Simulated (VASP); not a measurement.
# PtS2H4 in VASP: further runs

Runs on PtS2H4. Level: PBE. Tasks: single point.

Everything below comes from runs of VASP 6.6.1. Logs are shortened: lines on timing, memory, paths and dates and some standing lists are left out, and cuts for length are marked.

### Step 1. The cell of the first run

The cell holds a molecule in a box, 7 atoms: a = 10.390 Å, b = 11.680 Å, c = 14.410 Å, α = 90.00°, β = 90.00°, γ = 90.00°.

### Step 2. Single point, PBE

The input, INCAR:

```
  ALGO = Normal
  EDIFF = 1E-7
  ENCUT = 520
  GGA = PE
  ISIF = 2
  ISMEAR = 0
  LASPH = T
  LCHARG = T
  LELF = T
  LREAL = F
  LVHAR = T
  LWAVE = F
  NBANDS = 22
  NELM = 80
  PREC = Accurate
  SIGMA = 0.01
```

The input, KPOINTS:

```
k-points
0
Gamma
  1 1 1
```

The input, POSCAR:

```
H4PtS2
1.0
   10.3900000000      0.0000000000      0.0000000000
    0.0000000000     11.6800000000      0.0000000000
    0.0000000000      0.0000000000     14.4100000000
Pt S H
1 2 4
Direct
    0.5437362800      0.4999143800      0.5000124900
    0.5564427300      0.5022149000      0.6550999300
    0.5564427300      0.4976130100      0.3449250500
    0.5670442700      0.6145539400      0.6802428900
    0.4331087600      0.4976215800      0.6877418500
    0.5670442700      0.3852739700      0.3197821000
    0.4331087600      0.5022063400      0.3122831400
```

Potentials or basis: VASP PAW PBE potentials, release 64 (Pt, S, H).

On the command line:

```bash
$ cat potpaw_PBE.64/Pt/POTCAR potpaw_PBE.64/S/POTCAR potpaw_PBE.64/H/POTCAR > POTCAR
$ mpirun -np 1 vasp_gam > vasp.out
```

OUTCAR:

```text
EDIFF = 1E-7
   ENCUT = 520
   GGA = PE
   ISIF = 2
   ISMEAR = 0
   LASPH = T
   LREAL = F
   NELM = 80
   PREC = Accurate

 ion  position               nearest neighbor table
   1  0.544  0.500  0.500-   2 2.24   3 2.24
   2  0.556  0.502  0.655-   4 1.37   5 1.37   1 2.24
   3  0.556  0.498  0.345-   6 1.37   7 1.37   1 2.24
   4  0.567  0.615  0.680-   2 1.37
   5  0.433  0.498  0.688-   2 1.37
   6  0.567  0.385  0.320-   3 1.37
   7  0.433  0.502  0.312-   3 1.37

  LATTYP: Found a simple orthorhombic cell.
 ALAT       =    10.3900000000
 B/A-ratio  =     1.1241578441
 C/A-ratio  =     1.3869104909

  Lattice vectors:

 A1 = (  10.3900000000,   0.0000000000,   0.0000000000)
 A2 = (   0.0000000000,  11.6800000000,   0.0000000000)
 A3 = (   0.0000000000,   0.0000000000,  14.4100000000)

Analysis of symmetry for initial positions (statically):
=====================================================================
 Subroutine PRICEL returns:
 Original cell was already a primitive cell.

 Routine SETGRP: Setting up the symmetry group for a
 simple orthorhombic supercell.

 Subroutine GETGRP returns: Found  2 space group operations
 (whereof  1 operations were pure point group operations)
 out of a pool of  8 trial point group operations.

The static configuration has the point symmetry C_1 .
 The point group associated with its full space group is C_2 .

Analysis of symmetry for dynamics (positions and initial velocities):
=====================================================================
 Subroutine PRICEL returns:
 Original cell was already a primitive cell.

 Routine SETGRP: Setting up the symmetry group for a
 simple orthorhombic supercell.

 Subroutine GETGRP returns: Found  2 space group operations
 (whereof  1 operations were pure point group operations)
 out of a pool of  8 trial point group operations.

The dynamic configuration has the point symmetry C_1 .
 The point group associated with its full space group is C_2 .

 Subroutine INISYM returns: Found  2 space group operations
 (whereof  1 operations are pure point group operations),
 and found     1 'primitive' translations

----------------------------------------------------------------------------------------

                                     Primitive cell

  volume of cell :    1748.7284

  direct lattice vectors                    reciprocal lattice vectors
    10.390000000  0.000000000  0.000000000     0.096246391  0.000000000  0.000000000
     0.000000000 11.680000000  0.000000000     0.000000000  0.085616438  0.000000000
     0.000000000  0.000000000 14.410000000     0.000000000  0.000000000  0.069396253

  length of vectors
    10.390000000 11.680000000 14.410000000     0.096246391  0.085616438  0.069396253

  position of ions in fractional coordinates (direct lattice)
     0.543736280  0.499914380  0.500012490
     0.556442730  0.502214900  0.655099930
     0.556442730  0.497613010  0.344925050
     0.567044270  0.614553940  0.680242890
     0.433108760  0.497621580  0.687741850
     0.567044270  0.385273970  0.319782100
     0.433108760  0.502206340  0.312283140

  ion indices of the primitive-cell ions
   primitive index   ion index
                 1           1
                 2           2
                 3           3
                 4           4
                 5           5
                 6           6
                 7           7

----------------------------------------------------------------------------------------

 KPOINTS: k-points

Automatic generation of k-mesh.
 Grid dimensions read from file:
 generate k-points for:    1    1    1

 Generating k-lattice:

  Cartesian coordinates                     Fractional coordinates (reciprocal lattice)
     0.096246391  0.000000000  0.000000000     1.000000000  0.000000000  0.000000000
     0.000000000  0.085616438  0.000000000     0.000000000  1.000000000  0.000000000
     0.000000000  0.000000000  0.069396253     0.000000000  0.000000000  1.000000000

  Length of vectors
     0.096246391  0.085616438  0.069396253

  Shift w.r.t. Gamma in fractional coordinates (k-lattice)
     0.000000000  0.000000000  0.000000000

 Subroutine IBZKPT returns following result:
 ===========================================

 Found      1 irreducible k-points:

 Following reciprocal coordinates:
            Coordinates               Weight
  0.000000  0.000000  0.000000      1.000000
   k-points           NKPTS =      1   k-points in BZ     NKDIM =      1   number of bands    NBANDS=     22
   number of dos      NEDOS =    301   number of ions     NIONS =      7
   total plane-waves  NPLWV = 777600
   dimension x,y,z NGX =    80 NGY =   90 NGZ =  108
   dimension x,y,z NGXF=   160 NGYF=  180 NGZF=  216
   ions per type =               1   2   4
   NGX,Y,Z   is equivalent  to a cutoff of  12.80, 12.81, 12.46 a.u.
   NGXF,Y,Z  is equivalent  to a cutoff of  25.60, 25.62, 24.92 a.u.
 SYSTEM =  unknown system
   PREC   = accura    normal or accurate (medium, high low for compatibility)
   ISTART =      0    job   : 0-new  1-cont  2-samecut
   ICHARG =      2    charge: 1-file 2-atom 10-const
   ISPIN  =      1    spin polarized calculation?
   LNONCOLLINEAR =      F non collinear calculations
   LSORBIT =      F    spin-orbit coupling
   LASPH  =      T    aspherical Exc in radial PAW
   ENCUT  =  520.0 eV  38.22 Ry    6.18 a.u.  19.32 21.72 26.79*2*pi/ulx,y,z
   NELM   =     80;   NELMIN=  2; NELMDL= -5     # of ELM steps
   EDIFF  = 0.1E-06   stopping-criterion for ELM
   LREAL  =      F    real-space projection
   EDIFFG = 0.1E-05   stopping-criterion for IOM
   NSW    =      0    number of steps for IOM
   IBRION =     -1    ionic relax: 0-MD 1-quasi-New 2-CG
   NFREE  =      0    steps in history (QN), initial steepest desc. (CG)
   ISIF   =      2    stress and relaxation
   ISYM   =      2    0-nonsym 1-usesym 2-fastsym
   POTIM  = 0.5000    time-step for ionic-motion
   TEBEG  =    0.0;   TEEND  =   0.0 temperature during run
   PSTRESS=    0.0 pullay stress
   NELECT =      26.0000    total number of electrons
   NUPDOWN=      -1.0000    fix difference up-down
   EMIN   =  10.00;   EMAX   =-10.00  energy-range for DOS
   EFERMI =   0.00;   METHOD = LEGACY
   ISMEAR =     0;   SIGMA  =   0.01  broadening in eV -4-tet -1-fermi 0-gaus
   EFERMI_NEDOS =   21; number of points for ismear=-14 and -15
   IALGO  =     38    algorithm
   IMIX   =      4    mixing-type and parameters
     AMIX     =   0.40;   BMIX     =  1.00
     AMIX_MAG =   1.60;   BMIX_MAG =  1.00
  volume/ion in A,a.u.               =     249.82      1685.86
  Fermi-wavevector in a.u.,A,eV,Ry     =   0.402555  0.760719  2.204831  0.162050
  Thomas-Fermi vector in A             =   1.352902
   LORBIT       =      0    0 simple, 1 ext, 2 COOP (PROOUT), +10 PAW based schemes
   GGA     = PE    functional components
   LHFCALC =     F    Hartree Fock is set to
   AEXX    =    0.0000 exact exchange contribution
   IVDW    =     0    specifies the selected vdW correction
   LEPSILON=     F    determine dielectric tensor
   LRPA    =     F    only Hartree local field effects (RPA)
 non-spin polarized calculation
 Gauss-broadening in eV      SIGMA  =   0.01
  energy-cutoff  :      520.00
  volume of cell :     1748.73
 maximum number of plane-waves:     23545
 NGX is ok and might be reduce to    80
   NGX = 39   NGY = 43   NGZ = 53

 number of electron      26.0000000 magnetization

 Free energy of the ion-electron system (eV)
  ---------------------------------------------------
  ext. energy  EPLUGINS =         0.00000000
  ---------------------------------------------------
  free energy    TOTEN  =       -27.27802014 eV

  energy without entropy =      -27.27802014  energy(sigma->0) =      -27.27802014

 E-fermi :  -4.0698     XC(G=0):  -1.0412

 val. band max:       -4.1514480882   @ k =   0.0000   0.0000   0.0000
 cond. band min:      -0.9417473512   @ k =   0.0000   0.0000   0.0000
 fundamental gap:      3.2097007369
 Fermi energy:        -4.0697635334

 k-point     1 :       0.0000    0.0000    0.0000
  band No.  band energies     occupation
      1     -19.1682      2.00000
      2     -18.9146      2.00000
      3     -11.0992      2.00000
      4     -11.0899      2.00000
      5     -10.9132      2.00000
      6      -9.7494      2.00000
[... 14 lines left out ...]
     21       0.6290      0.00000
     22       0.8585      0.00000

------------------------ aborting loop because EDIFF is reached ----------------------------------------

  FORCE on cell =-STRESS in cart. coord.  units (eV):
  Direction    XX          YY          ZZ          XY          YZ          ZX
  --------------------------------------------------------------------------------------
  -------------------------------------------------------------------------------------
  Total       -0.1681323     -0.2068991     -2.4587258      0.0000000     -0.0839499      0.0000000
  in kB       -0.1540421     -0.1895600     -2.2526738      0.0000000     -0.0769146      0.0000000
  external PRESSURE =      -0.8654253 kB  Pullay stress =       0.0000000 kB

 VOLUME and BASIS-vectors are now :
 -----------------------------------------------------------------------------
  energy-cutoff  :      520.00
  volume of cell :     1748.73
      direct lattice vectors                 reciprocal lattice vectors
    10.390000000  0.000000000  0.000000000     0.096246391  0.000000000  0.000000000
     0.000000000 11.680000000  0.000000000     0.000000000  0.085616438  0.000000000
     0.000000000  0.000000000 14.410000000     0.000000000  0.000000000  0.069396253

 POSITION                                       TOTAL-FORCE (eV/Angst)
 -----------------------------------------------------------------------------------
      5.64942      5.83900      7.20518         0.021528      0.000000      0.000000
      5.78144      5.86587      9.43999        -0.010189     -0.000545     -0.469925
      5.78144      5.81212      4.97037        -0.010189      0.000545      0.469925
      5.89159      7.17799      9.80230        -0.032643     -0.049106     -0.025947
      4.50000      5.81222      9.91036         0.032068      0.032060     -0.027497
      5.89159      4.50000      4.60806        -0.032643      0.049106      0.025947
      4.50000      5.86577      4.50000         0.032068     -0.032060      0.027497
 -----------------------------------------------------------------------------------
    total drift:                                0.000198      0.008254     -0.000448

  FREE ENERGIE OF THE ION-ELECTRON SYSTEM (eV)
  ---------------------------------------------------
  free  energy   TOTEN  =       -27.2780201440 eV

  energy  without entropy=      -27.2780201440  energy(sigma->0) =      -27.27802014
```

Wall time 6.1 min (1 thread of Intel Xeon 8259CL, shared host); peak memory 1.3 GiB.

Results:

| Quantity | Value |
| --- | --- |
| Free energy | -27.2780 eV |
| Largest force | 0.470 eV/Å |
| Gap between the frontier levels | 3.21 eV |

Forces on the atoms (eV/Å):
```
Pt   0.022  0.000  0.000
S   -0.010 -0.001 -0.470
S   -0.010  0.001  0.470
H   -0.033 -0.049 -0.026
H    0.032  0.032 -0.027
H   -0.033  0.049  0.026
H    0.032 -0.032  0.027
```

Caveat: spin-orbit coupling is left out, which moves the levels of the heavy elements.

[end of part 1 of 2]
